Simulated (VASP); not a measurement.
Set up this calculation in VASP 6.6.1, as the native input.

- Task: single point
- Functional: PBEsol
- Dispersion: D3(BJ)
- Potentials or basis: VASP PAW PBE potentials, release 64 (Ag)
- Cutoff: 500 eV
- k mesh: 7 × 7 × 3
- Occupations: methfessel-paxton, width 0.1 eV
- Spin: no spin polarisation
- Dipole correction: no
- Further INCAR settings: ALGO = Normal; EDIFF = 1e-06; NBANDS = 12

The structure of Ag lies in POSCAR:

```
Ag
1.0
    2.6392340000     -1.5244390000      0.0000000000
    2.6392340000      1.5244390000      0.0000000000
   -1.6990480000      0.0000000000      6.3185980000
Ag
1
Direct
    0.9956260000      0.0043740000      0.0000000000
```

The input as run:

INCAR

```
ALGO = Normal
EDIFF = 1E-6
ENCUT = 500
GGA = PS
GGA_COMPAT = False
ISIF = 2
ISMEAR = 1
IVDW = 12
LASPH = True
LCHARG = False
LREAL = False
LWAVE = False
NBANDS = 12
NELM = 120
PREC = Accurate
SIGMA = 0.1
```

KPOINTS

```
k-points
0
Gamma
  7 7 3
```

Potentials or basis: VASP PAW PBE potentials, release 64 (Ag).

Run with:

```console
$ cat potpaw_PBE.64/Ag/POTCAR > POTCAR
$ mpirun -np 1 vasp_std > vasp.out
```

It gave:

```json
{
  "Pressure": "-5.3 GPa",
  "Band gap on the k mesh": "zero (an odd number of electrons rules out a gap without spin polarisation)",
  "Dispersion energy per atom": "-0.164 eV"
}
```

Caveat: the cell stands under tension; the PAW data sets were made with another functional, which shifts forces and pressure a little.

Run time: 23 s on 1 thread of AMD EPYC 9R14 (Zen 4), on a shared host, peak memory 0.15 GiB.
